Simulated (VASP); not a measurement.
# TaW17S36 (a cell with a defect) in VASP: single point with PBE

Aim: the single point of TaW17S36 (a cell with a defect) with PBE.

Everything below comes from runs of VASP 6.6.1. Logs are shortened: lines on timing, memory, paths and dates and some standing lists are left out, and cuts for length are marked.

## Step 1: The cell of the first run

The cell holds a defect, 54 atoms: a = 9.540 Å, b = 9.540 Å, c = 12.500 Å, α = 90.00°, β = 90.00°, γ = 120.00°.

## Step 2: Single point, PBE

File INCAR:

```
SYSTEM = TaW17S36
PREC = Accurate ; ENCUT = 520
EDIFF = 1E-7 ; ISMEAR = -1
SIGMA = 0.01 ; LREAL = Auto
LASPH = .True. ; NELM = 60
ALGO = Normal ; ISIF = 2
LWAVE = .False. ; LCHARG = .False.
GGA = PE ; NBANDS = 266
NELECT = 464.0 ; LUSENCCL = .False.
```

File KPOINTS:

```
regular mesh
0
Gamma
  3 3 2
  0 0 0
```

File POSCAR:

```
TaW17S36
1.0
    9.5399999999      0.0000000000      0.0000000000
   -4.7700000000      8.2618823521      0.0000000000
    0.0000000000      0.0000000000     12.5000000000
Ta W S
1 17 36
Direct
    0.1111111111      0.2222222222      0.2500000000
    0.1117837083      0.5569199375      0.2500000000
    0.1117837083      0.8881971041      0.2500000000
    0.4451362292      0.2215496251      0.2500000000
    0.4451362292      0.5569199375      0.2500000000
    0.4444444444      0.8888888889      0.2500000000
    0.7764133958      0.2215496251      0.2500000000
    0.7777777778      0.5555555556      0.2500000000
    0.7764133958      0.8881971041      0.2500000000
    0.2222017502      0.1111315831      0.7500000000
    0.2222017502      0.4444035005      0.7500000000
    0.2221819404      0.7777576369      0.7500000000
    0.5555756964      0.1111513929      0.7500000000
    0.5555315293      0.4444324313      0.7500000000
    0.5555756964      0.7777576369      0.7500000000
    0.8889298329      0.1111315831      0.7500000000
    0.8889009020      0.4444324313      0.7500000000
    0.8889009020      0.7778018041      0.7500000000
    0.1111111111      0.2222222222      0.6246266527
    0.1111307888      0.5555323127      0.6246630231
    0.1111307888      0.8889318094      0.6246630231
    0.4444015239      0.2222025445      0.6246630231
    0.4444015239      0.5555323127      0.6246630231
    0.4444444444      0.8888888889      0.6247087147
    0.7778010206      0.2222025445      0.6246630231
    0.7777777778      0.5555555556      0.6246815163
    0.7778010206      0.8889318094      0.6246630231
    0.2241571974      0.1091761360      0.1239206649
    0.2241571974      0.4483143948      0.1239206649
    0.2225777994      0.7779555664      0.1246870975
    0.5553777670      0.1107555340      0.1246870975
    0.5553701775      0.4443517554      0.1251751045
    0.5553777670      0.7779555664      0.1246870975
    0.8850189386      0.1091761360      0.1239206649
    0.8889815779      0.4443517554      0.1251751045
    0.8889815779      0.7779631558      0.1251751045
    0.1111111111      0.2222222222      0.8753733473
    0.1111307888      0.5555323127      0.8753369769
    0.1111307888      0.8889318094      0.8753369769
    0.4444015239      0.2222025445      0.8753369769
    0.4444015239      0.5555323127      0.8753369769
    0.4444444444      0.8888888889      0.8752912853
    0.7778010206      0.2222025445      0.8753369769
    0.7777777778      0.5555555556      0.8753184837
    0.7778010206      0.8889318094      0.8753369769
    0.2241571974      0.1091761360      0.3760793351
    0.2241571974      0.4483143948      0.3760793351
    0.2225777994      0.7779555664      0.3753129025
    0.5553777670      0.1107555340      0.3753129025
    0.5553701775      0.4443517554      0.3748248955
    0.5553777670      0.7779555664      0.3753129025
    0.8850189386      0.1091761360      0.3760793351
    0.8889815779      0.4443517554      0.3748248955
    0.8889815779      0.7779631558      0.3748248955
```

Potentials or basis: VASP PAW PBE potentials, release 64 (Ta_pv, W_sv, S).

On the command line:

```
$ cat potpaw_PBE.64/Ta_pv/POTCAR potpaw_PBE.64/W_sv/POTCAR potpaw_PBE.64/S/POTCAR > POTCAR
$ mpirun -np 1 vasp_std > vasp.out
```

OUTCAR:

```text
SYSTEM = TaW17S36
   PREC = Accurate
   ENCUT = 520
   EDIFF = 1E-7
   ISMEAR = -1
   LREAL = Auto
   LASPH = .True.
   NELM = 60
   ISIF = 2
   GGA = PE
   NELECT = 464.0

 ion  position               nearest neighbor table
   1  0.111  0.222  0.250-  34 2.44  52 2.44  46 2.44  28 2.44  47 2.44  29 2.44   4 3.19   9 3.19
                             5 3.19   2 3.19   3 3.19   7 3.19
   2  0.112  0.557  0.250-  30 2.41  48 2.41  47 2.41  29 2.41  35 2.41  53 2.41   3 3.16   6 3.17
                             8 3.18   5 3.18   1 3.19   7 3.20
   3  0.112  0.888  0.250-  30 2.41  48 2.41  46 2.41  28 2.41  36 2.41  54 2.41   2 3.16   6 3.17
                             8 3.18   4 3.18   1 3.19   9 3.20
   4  0.445  0.222  0.250-  31 2.41  49 2.41  46 2.41  28 2.41  32 2.41  50 2.41   7 3.16   6 3.17
                             8 3.18   3 3.18   1 3.19   5 3.20
   5  0.445  0.557  0.250-  33 2.41  51 2.41  47 2.41  29 2.41  50 2.41  32 2.41   9 3.16   6 3.17
                             8 3.18   2 3.18   1 3.19   4 3.20
   6  0.444  0.889  0.250-  30 2.41  48 2.41  33 2.41  51 2.41  49 2.41  31 2.41   3 3.17   2 3.17
                             9 3.17   7 3.17   5 3.17   4 3.17
   7  0.776  0.222  0.250-  31 2.41  49 2.41  34 2.41  52 2.41  35 2.41  53 2.41   4 3.16   6 3.17
                             8 3.18   9 3.18   1 3.19   2 3.20
   8  0.778  0.556  0.250-  36 2.41  54 2.41  50 2.41  32 2.41  53 2.41  35 2.41   3 3.18   9 3.18
                             7 3.18   2 3.18   5 3.18   4 3.18
   9  0.776  0.888  0.250-  33 2.41  51 2.41  34 2.41  52 2.41  36 2.41  54 2.41   5 3.16   6 3.17
[... 53 lines left out ...]
  53  0.889  0.444  0.375-   8 2.41   7 2.41   2 2.41
  54  0.889  0.778  0.375-   8 2.41   3 2.41   9 2.41

  LATTYP: Found a hexagonal cell.
 ALAT       =     9.5399999999
 C/A-ratio  =     1.3102725367

  Lattice vectors:

 A1 = (   9.5399999999,   0.0000000000,   0.0000000000)
 A2 = (  -4.7700000000,   8.2618823521,   0.0000000000)
 A3 = (   0.0000000000,   0.0000000000,  12.5000000000)

Analysis of symmetry for initial positions (statically):
=====================================================================
 Subroutine PRICEL returns:
 Original cell was already a primitive cell.

 Routine SETGRP: Setting up the symmetry group for a
 hexagonal supercell.

 Subroutine GETGRP returns: Found 12 space group operations
 (whereof  2 operations were pure point group operations)
 out of a pool of 24 trial point group operations.

The static configuration has the point symmetry C_1h.
 The point group associated with its full space group is D_3h.

Analysis of symmetry for dynamics (positions and initial velocities):
=====================================================================
 Subroutine PRICEL returns:
 Original cell was already a primitive cell.

 Routine SETGRP: Setting up the symmetry group for a
 hexagonal supercell.

 Subroutine GETGRP returns: Found 12 space group operations
 (whereof  2 operations were pure point group operations)
 out of a pool of 24 trial point group operations.

The dynamic configuration has the point symmetry C_1h.
 The point group associated with its full space group is D_3h.

 Subroutine INISYM returns: Found 12 space group operations
 (whereof  2 operations are pure point group operations),
 and found     1 'primitive' translations

----------------------------------------------------------------------------------------

                                     Primitive cell

  volume of cell :     985.2295

  direct lattice vectors                    reciprocal lattice vectors
     9.540000000  0.000000000  0.000000000     0.104821803  0.060518896 -0.000000000
    -4.770000000  8.261882352  0.000000000     0.000000000  0.121037792  0.000000000
     0.000000000  0.000000000 12.500000000     0.000000000 -0.000000000  0.080000000

  length of vectors
     9.540000000  9.540000000 12.500000000     0.121037792  0.121037792  0.080000000

  position of ions in fractional coordinates (direct lattice)
     0.111111111  0.222222222  0.250000000
     0.111783708  0.556919937  0.250000000
     0.111783708  0.888197104  0.250000000
     0.445136229  0.221549625  0.250000000
     0.445136229  0.556919937  0.250000000
     0.444444444  0.888888889  0.250000000
[... 46 lines left out ...]
     0.888981578  0.444351755  0.374824895
     0.888981578  0.777963156  0.374824895

  ion indices of the primitive-cell ions
   primitive index   ion index
                 1           1
                 2           2
                 3           3
                 4           4
                 5           5
                 6           6
[... 46 lines left out ...]
                53          53
                54          54

----------------------------------------------------------------------------------------

 KPOINTS: regular mesh

Automatic generation of k-mesh.
 Grid dimensions read from file:
 generate k-points for:    3    3    2

 Generating k-lattice:

  Cartesian coordinates                     Fractional coordinates (reciprocal lattice)
     0.034940601  0.020172965 -0.000000000     0.333333333  0.000000000  0.000000000
     0.000000000  0.040345931  0.000000000     0.000000000  0.333333333  0.000000000
     0.000000000 -0.000000000  0.040000000     0.000000000  0.000000000  0.500000000

  Length of vectors
     0.040345931  0.040345931  0.040000000

  Shift w.r.t. Gamma in fractional coordinates (k-lattice)
     0.000000000  0.000000000  0.000000000

 Subroutine IBZKPT returns following result:
 ===========================================

 Found      6 irreducible k-points:

 Following reciprocal coordinates:
            Coordinates               Weight
  0.000000  0.000000  0.000000      1.000000
  0.333333  0.000000  0.000000      6.000000
  0.333333  0.333333  0.000000      2.000000
  0.000000  0.000000  0.500000      1.000000
  0.333333  0.000000  0.500000      6.000000
  0.333333  0.333333  0.500000      2.000000
   k-points           NKPTS =      6   k-points in BZ     NKDIM =      6   number of bands    NBANDS=    266
   number of dos      NEDOS =    301   number of ions     NIONS =     54
   total plane-waves  NPLWV = 497664
   dimension x,y,z NGX =    72 NGY =   72 NGZ =   96
   dimension x,y,z NGXF=   144 NGYF=  144 NGZF=  192
   ions per type =               1  17  36
   NGX,Y,Z   is equivalent  to a cutoff of  12.55, 12.55, 12.77 a.u.
   NGXF,Y,Z  is equivalent  to a cutoff of  25.09, 25.09, 25.54 a.u.
 SYSTEM =  TaW17S36
   PREC   = accura    normal or accurate (medium, high low for compatibility)
   ISTART =      0    job   : 0-new  1-cont  2-samecut
   ICHARG =      2    charge: 1-file 2-atom 10-const
   ISPIN  =      1    spin polarized calculation?
   LNONCOLLINEAR =      F non collinear calculations
   LSORBIT =      F    spin-orbit coupling
   LASPH  =      T    aspherical Exc in radial PAW
   ENCUT  =  520.0 eV  38.22 Ry    6.18 a.u.  17.74 17.74 23.24*2*pi/ulx,y,z
   NELM   =     60;   NELMIN=  2; NELMDL= -5     # of ELM steps
   EDIFF  = 0.1E-06   stopping-criterion for ELM
   LREAL  =      T    real-space projection
   EDIFFG = 0.1E-05   stopping-criterion for IOM
   NSW    =      0    number of steps for IOM
   IBRION =     -1    ionic relax: 0-MD 1-quasi-New 2-CG
   NFREE  =      0    steps in history (QN), initial steepest desc. (CG)
   ISIF   =      2    stress and relaxation
   ISYM   =      2    0-nonsym 1-usesym 2-fastsym
   POTIM  = 0.5000    time-step for ionic-motion
   TEBEG  =    0.0;   TEEND  =   0.0 temperature during run
   PSTRESS=    0.0 pullay stress
   NELECT =     464.0000    total number of electrons
   NUPDOWN=      -1.0000    fix difference up-down
   EMIN   =  10.00;   EMAX   =-10.00  energy-range for DOS
   EFERMI =   0.00;   METHOD = LEGACY
   ISMEAR =    -1;   SIGMA  =   0.01  broadening in eV -4-tet -1-fermi 0-gaus
   EFERMI_NEDOS =   21; number of points for ismear=-14 and -15
   IALGO  =     38    algorithm
   IMIX   =      4    mixing-type and parameters
     AMIX     =   0.40;   BMIX     =  1.00
     AMIX_MAG =   1.60;   BMIX_MAG =  1.00
  volume/ion in A,a.u.               =      18.24       123.12
  Fermi-wavevector in a.u.,A,eV,Ry     =   1.273704  2.406951 22.073014  1.622321
  Thomas-Fermi vector in A             =   2.406512
   LORBIT       =      0    0 simple, 1 ext, 2 COOP (PROOUT), +10 PAW based schemes
   GGA     = PE    functional components
   LHFCALC =     F    Hartree Fock is set to
   AEXX    =    0.0000 exact exchange contribution
   IVDW    =     0    specifies the selected vdW correction
   LEPSILON=     F    determine dielectric tensor
   LRPA    =     F    only Hartree local field effects (RPA)
 non-spin polarized calculation
  energy-cutoff  :      520.00
  volume of cell :      985.23
 maximum number of plane-waves:     26586
 NGX is ok and might be reduce to    72

 number of electron     464.0000048 magnetization

 Free energy of the ion-electron system (eV)
  ---------------------------------------------------
  ext. energy  EPLUGINS =         0.00000000
  ---------------------------------------------------
  free energy    TOTEN  =      -431.68978573 eV

  energy without entropy =     -431.68770332  energy(sigma->0) =     -431.68874453

 E-fermi :   6.5152     XC(G=0): -10.7610

 val. band max:        6.5147521552   @ k =   0.0000   0.0000   0.5000
 cond. band min:       6.5638909852   @ k =   0.0000   0.0000   0.0000
 fundamental gap:      0.0491388299
 Fermi energy:         6.5151799494

 k-point     1 :       0.0000    0.0000    0.0000
  band No.  band energies     occupation
      1     -67.6659      2.00000
      2     -67.6645      2.00000
      3     -67.6510      2.00000
      4     -67.6397      2.00000
      5     -67.6397      2.00000
      6     -67.6395      2.00000
[... 1471 lines left out ...]
    243       8.7685      0.00000
    244       8.7813      0.00000
 [bands above 244 left out]

------------------------ aborting loop because EDIFF is reached ----------------------------------------

  FORCE on cell =-STRESS in cart. coord.  units (eV):
  Direction    XX          YY          ZZ          XY          YZ          ZX
  --------------------------------------------------------------------------------------
  -------------------------------------------------------------------------------------
  Total        4.3325516      4.3325516     -1.4691404     -0.0000000     -0.0000000      0.0000000
  in kB        7.0455830      7.0455830     -2.3891119     -0.0000000     -0.0000000      0.0000000
  external PRESSURE =       3.9006847 kB  Pullay stress =       0.0000000 kB

 VOLUME and BASIS-vectors are now :
 -----------------------------------------------------------------------------
  energy-cutoff  :      520.00
  volume of cell :      985.23
      direct lattice vectors                 reciprocal lattice vectors
     9.540000000  0.000000000  0.000000000     0.104821803  0.060518896 -0.000000000
    -4.770000000  8.261882352  0.000000000     0.000000000  0.121037792  0.000000000
     0.000000000  0.000000000 12.500000000     0.000000000 -0.000000000  0.080000000

 POSITION                                       TOTAL-FORCE (eV/Angst)
 -----------------------------------------------------------------------------------
     -0.00000      1.83597      3.12500         0.000000      0.000000      0.000000
     -1.59009      4.60121      3.12500         0.010827     -0.002847      0.000000
     -3.17028      7.33818      3.12500         0.002948      0.010800      0.000000
      3.18981      1.83042      3.12500        -0.007879     -0.007952      0.000000
      1.59009      4.60121      3.12500        -0.010827     -0.002847      0.000000
     -0.00000      7.34390      3.12500         0.000000      0.000000      0.000000
[... 46 lines left out ...]
      6.36133      3.67118      4.68531        -0.008965      0.005176      0.004182
      4.77000      6.42744      4.68531         0.000000     -0.010351      0.004182
 -----------------------------------------------------------------------------------
    total drift:                                0.000005     -0.000010     -0.000000

  FREE ENERGIE OF THE ION-ELECTRON SYSTEM (eV)
  ---------------------------------------------------
  free  energy   TOTEN  =      -431.6897857323 eV

  energy  without entropy=     -431.6877033182  energy(sigma->0) =     -431.68874453
```

It took 1.9 min on 1 × NVIDIA H100 80GB with 1 thread of Intel Xeon 8481C, shared host; peak memory 2.2 GiB.

Results:

```
Free energy   : -431.6898 eV
Largest force : 0.027 eV/Å
```

Forces on the atoms (eV/Å):
```
Ta   0.000  0.000  0.000
W    0.011 -0.003  0.000
W    0.003  0.011  0.000
W   -0.008 -0.008  0.000
W   -0.011 -0.003  0.000
W    0.000  0.000  0.000
W    0.008 -0.008  0.000
W    0.000  0.000  0.000
W   -0.003  0.011  0.000
W    0.001 -0.001  0.000
W    0.000  0.001  0.000
W    0.003  0.002  0.000
W    0.000 -0.003  0.000
W    0.000  0.000  0.000
W   -0.003  0.002  0.000
W   -0.001 -0.001  0.000
W    0.000  0.000  0.000
W    0.000  0.000  0.000
S    0.000  0.000  0.000
S    0.001  0.000  0.001
S    0.001  0.001  0.001
S    0.000 -0.001  0.001
S   -0.001  0.000  0.001
S    0.000  0.000 -0.002
S    0.000 -0.001  0.001
S    0.000  0.000  0.000
S   -0.001  0.001  0.001
S    0.021 -0.012 -0.012
S    0.000  0.025 -0.012
S   -0.006 -0.004  0.016
S    0.000  0.007  0.016
S    0.009  0.005 -0.004
S    0.006 -0.004  0.016
S   -0.021 -0.012 -0.012
S   -0.009  0.005 -0.004
S    0.000 -0.010 -0.004
S    0.000  0.000  0.000
S    0.001  0.000 -0.001
S    0.001  0.001 -0.001
S    0.000 -0.001 -0.001
S   -0.001  0.000 -0.001
S    0.000  0.000  0.002
S    0.000 -0.001 -0.001
S    0.000  0.000  0.000
S   -0.001  0.001 -0.001
S    0.021 -0.012  0.012
S    0.000  0.025  0.012
S   -0.006 -0.004 -0.016
S    0.000  0.007 -0.016
S    0.009  0.005  0.004
S    0.006 -0.004 -0.016
S   -0.021 -0.012  0.012
S   -0.009  0.005  0.004
S    0.000 -0.010  0.004
```

Caveat: the cell carries a net charge on a neutralising background, which shifts energy and pressure; the cell is charged against a uniform background, so pressure and absolute levels hang on convention; spin-orbit coupling is left out, which moves the levels of the heavy elements.
